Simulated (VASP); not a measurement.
# Al5N (F-43m) in VASP: further runs

The runs below take Al5N through single point, with LDA, PBE.

Program: VASP 6.6.1. These are calculated values, not measurements. Logs are shortened: lines on timing, memory, paths and dates and some standing lists are left out, and cuts for length are marked.

## (1) The cell of the first run

Symmetry: F-43m, No. 216, cubic system. Conventional cell: a = 7.321 Å, b = 7.321 Å, c = 7.321 Å, α = 90.00°, β = 90.00°, γ = 90.00°. Within 3.4 Å of Al (site symmetry 3m) lie 9 Al at 2.58 to 3.03 Å and 3 N at 3.04 Å. Al (site symmetry -43m) has 12 Al at 3.03 Å and 4 N at 3.17 Å within 4.0 Å. Within 4.0 Å of N (site symmetry -43m) lie 16 Al at 3.04 to 3.17 Å.

## (2) Single point, LDA

Contents of INCAR:

```
PREC = Accurate
ENCUT = 600
EDIFF = 1E-6
ISMEAR = 0
SIGMA = 0.1
LREAL = F
LASPH = T
NELM = 120
ALGO = Normal
ISIF = 2
LWAVE = F
LCHARG = F
NBANDS = 19
GGA_COMPAT = F
```

Contents of KPOINTS:

```
Automatic mesh
0
Gamma
  10 10 10
```

Contents of POSCAR:

```
Al5N
1.0
    0.0000000000      3.6605553704      3.6605553704
    3.6605553704      0.0000000000      3.6605553704
    3.6605553704      3.6605553704      0.0000000000
Al N
5 1
Direct
    0.1248169685      0.1248169685      0.6255490945
    0.1248169685      0.6255490945      0.1248169685
    0.7500000000      0.7500000000      0.7500000000
    0.1248169685      0.1248169685      0.1248169685
    0.6255490945      0.1248169685      0.1248169685
    0.5000000000      0.5000000000      0.5000000000
```

Potentials or basis: VASP PAW LDA potentials, release 64 (Al, N).

Launch:

```sh
$ cat potpaw_LDA.64/Al/POTCAR potpaw_LDA.64/N/POTCAR > POTCAR
$ mpirun -np 1 vasp_std > vasp.out
```

OUTCAR:

```text
PREC = Accurate
   ENCUT = 600
   EDIFF = 1E-6
   ISMEAR = 0
   LREAL = F
   LASPH = T
   NELM = 120
   ISIF = 2

 ion  position               nearest neighbor table
   1  0.125  0.125  0.626-   2 2.58   4 2.58   5 2.58   2 2.59   5 2.59   4 2.59   3 3.03   3 3.03
                             3 3.03
   2  0.125  0.626  0.125-   1 2.58   4 2.58   5 2.58   5 2.59   1 2.59   4 2.59   3 3.03   3 3.03
                             3 3.03
   3  0.750  0.750  0.750-   1 3.03   2 3.03   5 3.03   2 3.03   4 3.03   5 3.03   1 3.03   4 3.03
                             5 3.03   1 3.03   2 3.03   4 3.03
   4  0.125  0.125  0.125-   1 2.58   2 2.58   5 2.58   5 2.59   2 2.59   1 2.59   3 3.03   3 3.03
                             3 3.03
   5  0.626  0.125  0.125-   1 2.58   2 2.58   4 2.58   2 2.59   1 2.59   4 2.59   3 3.03   3 3.03
                             3 3.03
   6  0.500  0.500  0.500-

  LATTYP: Found a face centered cubic cell.
 ALAT       =     7.3211107408

  Lattice vectors:

 A1 = (   0.0000000000,   3.6605553704,   3.6605553704)
 A2 = (   3.6605553704,   0.0000000000,   3.6605553704)
 A3 = (   3.6605553704,   3.6605553704,   0.0000000000)

Analysis of symmetry for initial positions (statically):
=====================================================================
 Subroutine PRICEL returns:
 Original cell was already a primitive cell.

 Routine SETGRP: Setting up the symmetry group for a
 face centered cubic supercell.

 Subroutine GETGRP returns: Found 24 space group operations
 (whereof 24 operations were pure point group operations)
 out of a pool of 48 trial point group operations.

The static configuration has the point symmetry T_d .

Analysis of symmetry for dynamics (positions and initial velocities):
=====================================================================
 Subroutine PRICEL returns:
 Original cell was already a primitive cell.

 Routine SETGRP: Setting up the symmetry group for a
 face centered cubic supercell.

 Subroutine GETGRP returns: Found 24 space group operations
 (whereof 24 operations were pure point group operations)
 out of a pool of 48 trial point group operations.

The dynamic configuration has the point symmetry T_d .

 Subroutine INISYM returns: Found 24 space group operations
 (whereof 24 operations are pure point group operations),
 and found     1 'primitive' translations

----------------------------------------------------------------------------------------

                                     Primitive cell

  volume of cell :      98.1004

  direct lattice vectors                    reciprocal lattice vectors
     0.000000000  3.660555370  3.660555370    -0.136591295  0.136591295  0.136591295
     3.660555370  0.000000000  3.660555370     0.136591295 -0.136591295  0.136591295
     3.660555370  3.660555370  0.000000000     0.136591295  0.136591295 -0.136591295

  length of vectors
     5.176807051  5.176807051  5.176807051     0.236583064  0.236583064  0.236583064

  position of ions in fractional coordinates (direct lattice)
     0.124816968  0.124816968  0.625549095
     0.124816968  0.625549095  0.124816968
     0.750000000  0.750000000  0.750000000
     0.124816968  0.124816968  0.124816968
     0.625549095  0.124816968  0.124816968
     0.500000000  0.500000000  0.500000000

  ion indices of the primitive-cell ions
   primitive index   ion index
                 1           1
                 2           2
                 3           3
                 4           4
                 5           5
                 6           6

----------------------------------------------------------------------------------------

 KPOINTS: Automatic mesh

Automatic generation of k-mesh.
 Grid dimensions read from file:
 generate k-points for:   10   10   10

 Generating k-lattice:

  Cartesian coordinates                     Fractional coordinates (reciprocal lattice)
    -0.013659130  0.013659130  0.013659130     0.100000000  0.000000000  0.000000000
     0.013659130 -0.013659130  0.013659130     0.000000000  0.100000000  0.000000000
     0.013659130  0.013659130 -0.013659130     0.000000000  0.000000000  0.100000000

  Length of vectors
     0.023658306  0.023658306  0.023658306

  Shift w.r.t. Gamma in fractional coordinates (k-lattice)
     0.000000000  0.000000000  0.000000000

 Subroutine IBZKPT returns following result:
 ===========================================

 Found     47 irreducible k-points:

 Following reciprocal coordinates:
            Coordinates               Weight
  0.000000  0.000000  0.000000      1.000000
  0.100000  0.000000  0.000000      8.000000
  0.200000  0.000000  0.000000      8.000000
  0.300000  0.000000  0.000000      8.000000
  0.400000  0.000000  0.000000      8.000000
  0.500000  0.000000  0.000000      4.000000
[... 16 lines left out ...]
  0.300000  0.300000  0.000000      6.000000
  0.400000  0.300000  0.000000     24.000000
 [... further k-points ...]
[... 106 lines left out ...]
[... 11 lines left out ...]
     18      10.9425      0.00000
     19      13.8989      0.00000

 k-point     4 :       0.3000    0.0000    0.0000
  band No.  band energies     occupation
      1      -6.0533      2.00000
      2      -2.8856      2.00000
      3       0.0423      2.00000
      4       2.0094      2.00000
      5       2.8476      2.00000
      6       2.8476      2.00000
[... 11 lines left out ...]
     18      11.0884      0.00000
     19      13.0867      0.00000

 k-point     5 :       0.4000    0.0000    0.0000
  band No.  band energies     occupation
      1      -5.9428      2.00000
      2      -2.8366      2.00000
      3      -0.5329      2.00000
      4       1.8093      2.00000
      5       2.8762      2.00000
      6       2.8762      2.00000
[... 11 lines left out ...]
     18      10.9815      0.00000
     19      13.2364      0.00000

 k-point     6 :       0.5000    0.0000    0.0000
  band No.  band energies     occupation
      1      -5.8983      2.00000
      2      -2.8086      2.00000
      3      -0.7481      2.00000
      4       1.7388      2.00000
      5       2.9797      2.00000
      6       2.9797      2.00000
[... 11 lines left out ...]
     18      11.7801      0.00000
     19      13.1741      0.00000

 k-point     7 :       0.1000    0.1000    0.0000
  band No.  band energies     occupation
      1      -6.2633      2.00000
      2      -2.9262      2.00000
      3       1.5549      2.00000
      4       2.7583      2.00000
      5       2.7583      2.00000
      6       3.0989      2.00000
[... 11 lines left out ...]
     18      10.7373      0.00000
     19      14.3583      0.00000

 k-point     8 :       0.2000    0.1000    0.0000
  band No.  band energies     occupation
      1      -6.1890      2.00000
      2      -2.9110      2.00000
      3       1.0306      2.00000
      4       2.2037      2.00000
      5       2.4653      2.00000
      6       3.1674      2.00000
[... 256 lines left out ...]
 k-point    20 :      -0.4000    0.2000    0.0000
  band No.  band energies     occupation
      1      -5.8619      2.00000
      2      -2.5650      2.00000
      3      -0.9384      2.00000
      4       0.6149      2.00000
      5       2.1191      2.00000
      6       2.9788      2.00000
[... 11 lines left out ...]
     18      11.7709      0.00000
     19      12.7652      0.00000

 k-point    21 :      -0.3000    0.2000    0.0000
  band No.  band energies     occupation
      1      -5.9181      2.00000
      2      -2.6886      2.00000
      3      -0.5840      2.00000
      4       0.7432      2.00000
      5       2.4881      2.00000
      6       2.8626      2.00000
[... 11 lines left out ...]
     18      11.8432      0.00000
     19      12.2195      0.00000

 k-point    22 :      -0.2000    0.2000    0.0000
  band No.  band energies     occupation
      1      -6.0158      2.00000
      2      -2.8182      2.00000
      3      -0.0192      2.00000
      4       1.1001      2.00000
      5       2.7812      2.00000
      6       2.9927      2.00000
[... 11 lines left out ...]
     18      11.8065      0.00000
     19      12.0614      0.00000

 k-point    23 :       0.3000    0.3000    0.0000
  band No.  band energies     occupation
      1      -5.9860      2.00000
      2      -2.7170      2.00000
      3       0.0411      2.00000
      4       1.4736      2.00000
      5       1.6195      2.00000
      6       1.6195      2.00000
[... 11 lines left out ...]
     18      11.3878      0.00000
     19      11.5957      0.00000

 k-point    24 :       0.4000    0.3000    0.0000
  band No.  band energies     occupation
      1      -5.9087      2.00000
      2      -2.5588      2.00000
      3      -0.4850      2.00000
      4       0.7774      2.00000
      5       1.4961      2.00000
      6       2.0918      2.00000
[... 11 lines left out ...]
     18      11.3538      0.00000
     19      11.4752      0.00000

 [... further k-points ...]
[... 5 lines left out ...]
  --------------------------------------------------------------------------------------
  -------------------------------------------------------------------------------------
  Total       -2.2292713     -2.2292713     -2.2292713      0.0000000     -0.0000000      0.0000000
  in kB      -36.4084813    -36.4084813    -36.4084813      0.0000000     -0.0000000      0.0000000
  external PRESSURE =     -36.4084813 kB  Pullay stress =       0.0000000 kB

 VOLUME and BASIS-vectors are now :
 -----------------------------------------------------------------------------
  energy-cutoff  :      600.00
  volume of cell :       98.10
      direct lattice vectors                 reciprocal lattice vectors
     0.000000000  3.660555370  3.660555370    -0.136591295  0.136591295  0.136591295
     3.660555370  0.000000000  3.660555370     0.136591295 -0.136591295  0.136591295
     3.660555370  3.660555370  0.000000000     0.136591295  0.136591295 -0.136591295

 POSITION                                       TOTAL-FORCE (eV/Angst)
 -----------------------------------------------------------------------------------
      2.74676      2.74676      0.91380        -0.002879     -0.002879      0.002879
      2.74676      0.91380      2.74676        -0.002879      0.002879     -0.002879
      5.49083      5.49083      5.49083         0.000000      0.000000     -0.000000
      0.91380      0.91380      0.91380         0.002879      0.002879      0.002879
      0.91380      2.74676      2.74676         0.002879     -0.002879     -0.002879
      3.66056      3.66056      3.66056         0.000000     -0.000000     -0.000000
 -----------------------------------------------------------------------------------
    total drift:                                0.000000      0.000000      0.000000

  FREE ENERGIE OF THE ION-ELECTRON SYSTEM (eV)
  ---------------------------------------------------
  free  energy   TOTEN  =       -24.6505691404 eV

  energy  without entropy=      -24.6365294711  energy(sigma->0) =      -24.64354931
```

Run time: 74 s. Hardware: 1 thread of Intel Xeon 8481C, shared host; peak memory 0.25 GiB.

What came out:

```
Free energy            : -24.6506 eV
Pressure               : -3.6 GPa
Largest force          : 0.005 eV/Å
Band gap on the k mesh : zero (bands 10 and 11 overlap by 1.94 eV)
```

Forces in eV/Å, atoms in the order of the input:
```
Al  -0.003 -0.003  0.003
Al  -0.003  0.003 -0.003
Al   0.000  0.000  0.000
Al   0.003  0.003  0.003
Al   0.003 -0.003 -0.003
N    0.000  0.000  0.000
```

Levels at points of the mesh, in eV from the Fermi level:
```tsv
k point	band 6	band 7	band 8	band 9	band 10	band 11	band 12	band 13	band 14	band 15
(0.00, 0.00, 0.00)	-3.03	-2.18	-2.18	-2.18	-1.94	-0.83	-0.83	-0.83	0.38	0.38
(0.50, 0.00, 0.00)	-3.35	-3.17	-3.17	-0.84	0.22	0.52	0.52	2.20	2.20	2.54
(0.50, 0.50, 0.00)	-5.11	-1.51	-0.33	-0.14	-0.14	2.13	2.42	2.42	2.51	3.25
```

Caveat: the cell stands under tension.

## (3) Single point, PBE, collinear spin, ferromagnetic start

This run uses another cell than the first one, of 16.18 Å³/atom.

Contents of INCAR:

```
ALGO = Normal
EDIFF = 1E-6
ENCUT = 600
GGA = PE
GGA_COMPAT = False
ISIF = 2
ISMEAR = 0
ISPIN = 2
LASPH = True
LCHARG = False
LORBIT = 11
LREAL = False
LWAVE = False
MAGMOM = 0 0 0 0 0 1
NBANDS = 23
NELM = 200
PREC = Accurate
SIGMA = 0.1
```

Contents of KPOINTS:

```
k-points
0
Gamma
  4 4 4
```

Contents of POSCAR:

```
Al5N
1.0
    0.0000000000      3.6475967566      3.6475967566
    3.6475967566      0.0000000000      3.6475967566
    3.6475967566      3.6475967566      0.0000000000
Al N
5 1
Direct
    0.1245697472      0.1245697472      0.6262907585
    0.1245697472      0.6262907585      0.1245697472
    0.7500000000      0.7500000000      0.7500000000
    0.1245697472      0.1245697472      0.1245697472
    0.6262907585      0.1245697472      0.1245697472
    0.5000000000      0.5000000000      0.5000000000
```

Potentials or basis: VASP PAW PBE potentials, release 64 (Al, N).

Launch:

```sh
$ cat potpaw_PBE.64/Al/POTCAR potpaw_PBE.64/N/POTCAR > POTCAR
$ mpirun -np 1 vasp_std > vasp.out
```

It took 75 s on 1 thread of Intel Xeon 8481C, shared host; peak memory 0.31 GiB.

The run converged. Its results:

```
Free energy                                           : -21.6612 eV
Pressure                                              : 0.3 GPa
Largest force                                         : 0.021 eV/Å
Net moment                                            : 0.29 μB per cell
Site moments                                          : Al +0.01; N +0.15 μB
Valence electrons inside the program's atomic spheres : Al 0.81, 0.70 (each value once); N 3.33
```

Forces on the atoms (eV/Å):
```
Al  -0.012 -0.012  0.012
Al  -0.012  0.012 -0.012
Al   0.000  0.000  0.000
Al   0.012  0.012  0.012
Al   0.012 -0.012 -0.012
N    0.000  0.000  0.000
```

Levels at points of the mesh, in eV from the Fermi level:
Spin up:
```csv
k point,band 7,band 8,band 9,band 10,band 11,band 12,band 13,band 14
"(0.00, 0.00, 0.00)",-2.26,-2.26,-2.26,-1.96,-0.91,-0.91,-0.91,0.32
"(0.50, 0.00, 0.00)",-3.27,-3.27,-1.01,0.20,0.41,0.41,2.18,2.18
"(0.50, 0.50, 0.00)",-1.63,-0.51,-0.30,-0.30,2.13,2.40,2.40,2.46
```
Spin down:
```
           k point  band 7  band 8  band 9  band 10  band 11  band 12  band 13  band 14
(0.00, 0.00, 0.00)   -2.21   -2.21   -2.21    -1.93    -0.81    -0.81    -0.81     0.34
(0.50, 0.00, 0.00)   -3.24   -3.24   -0.81     0.26     0.56     0.56     2.20     2.20
(0.50, 0.50, 0.00)   -1.59   -0.25   -0.08    -0.08     2.17     2.44     2.44     2.48
```

Caveat: the k points lie up to 0.37 Å⁻¹ apart; a moment this small can come from the mesh or the smearing.

## (4) Single point, PBE

This run uses another cell than the first one, of 15.12 Å³/atom.

Contents of INCAR:

```
SYSTEM = Al5N
ALGO     = Normal         ! electronic algorithm
EDIFF    = 1E-6           ! SCF threshold, eV
ENCUT    = 600            ! plane-wave cutoff, eV
GGA      = PE             ! functional
GGA_COMPAT= .FALSE.      
ISIF     = 2              ! what is computed and relaxed
ISMEAR   = 0              ! smearing method
LASPH    = .TRUE.         ! aspherical terms in the spheres
LCHARG   = .FALSE.        ! write CHGCAR
LREAL    = .FALSE.        ! projectors in reciprocal space
LWAVE    = .FALSE.        ! write WAVECAR
NBANDS   = 19             ! bands
NELM     = 120            ! most SCF steps
PREC     = Accurate       ! precision mode
SIGMA    = 0.1            ! smearing width, eV
```

Contents of KPOINTS:

```
k-points
0
G
  4 4 4
  0 0 0
```

Contents of POSCAR:

```
Al5N
1.0
    0.0000000000      3.5667020200      3.5667020200
    3.5667020200      0.0000000000      3.5667020200
    3.5667020200      3.5667020200      0.0000000000
Al N
5 1
Direct
    0.3719714300      0.8760095200      0.8760095200
    0.8760095200      0.8760095200      0.8760095200
    0.2500000000      0.2500000000      0.2500000000
    0.8760095200      0.8760095200      0.3719714300
    0.8760095200      0.3719714300      0.8760095200
    0.5000000000      0.5000000000      0.5000000000
```

Launch:

```sh
$ cat potpaw_PBE.64/Al/POTCAR potpaw_PBE.64/N/POTCAR > POTCAR
$ mpirun -np 1 vasp_std > vasp.out
```

Run time: 19 s. Hardware: 1 thread of Intel Xeon (Emerald Rapids), shared host; peak memory 0.23 GiB.

The run converged. Its results:

| Quantity | Value |
| --- | --- |
| Free energy | -21.5440 eV |
| Pressure | 5.8 GPa |
| Largest force | 0.263 eV/Å |
| Band gap on the k mesh | zero (bands 10 and 11 overlap by 1.40 eV) |

Forces in eV/Å, atoms in the order of the input:
```
Al  -0.152  0.152  0.152
Al  -0.152 -0.152 -0.152
Al   0.000  0.000  0.000
Al   0.152  0.152 -0.152
Al   0.152 -0.152  0.152
N    0.000  0.000  0.000
```

Levels at points of the mesh, in eV from the Fermi level:
```tsv
k point	band 7	band 8	band 9	band 10	band 11	band 12	band 13	band 14
(0.00, 0.00, 0.00)	-2.35	-2.35	-2.35	-1.91	-0.88	-0.88	-0.88	0.27
(0.50, 0.00, 0.00)	-3.43	-3.43	-1.01	0.38	0.52	0.52	2.24	2.24
(0.50, 0.50, 0.00)	-1.66	-0.42	-0.23	-0.23	2.31	2.50	2.51	2.51
```

Caveat: the k points lie up to 0.38 Å⁻¹ apart, too coarse for converged energies and pressures of a metal.

## (5) Overview

| level | potentials or basis | spin | cell | k mesh | gap on the mesh (eV) | pressure (GPa) | largest force (eV/Å) |
| --- | --- | --- | --- | --- | --- | --- | --- |
| LDA | VASP PAW LDA potentials, release 64 (Al, N) | off | a = 5.177 Å, angles 60.0°, 6 atoms, atomic positions A | 10 × 10 × 10 | none | -3.6 | - |
| PBE | VASP PAW PBE potentials, release 64 (Al, N) | collinear, ferromagnetic start | a = 5.158 Å, angles 60.0°, 6 atoms, atomic positions B | 4 × 4 × 4 | none | 0.3 | 0.02 |
| PBE | VASP PAW PBE potentials, release 64 (Al, N) | off | a = 5.044 Å, angles 60.0°, 6 atoms, atomic positions C | 4 × 4 × 4 | none | 5.8 | 0.26 |

Alike in all rows: task single point; cutoff (eV) 600; smearing gaussian 0.1 eV.

Caveats: some runs use coarse meshes; the cell stands under tension (at least some runs); a moment this small can come from the mesh or the smearing (at least some runs).

Total energies depend on the potentials used, so only differences within one code and one set of settings carry meaning.
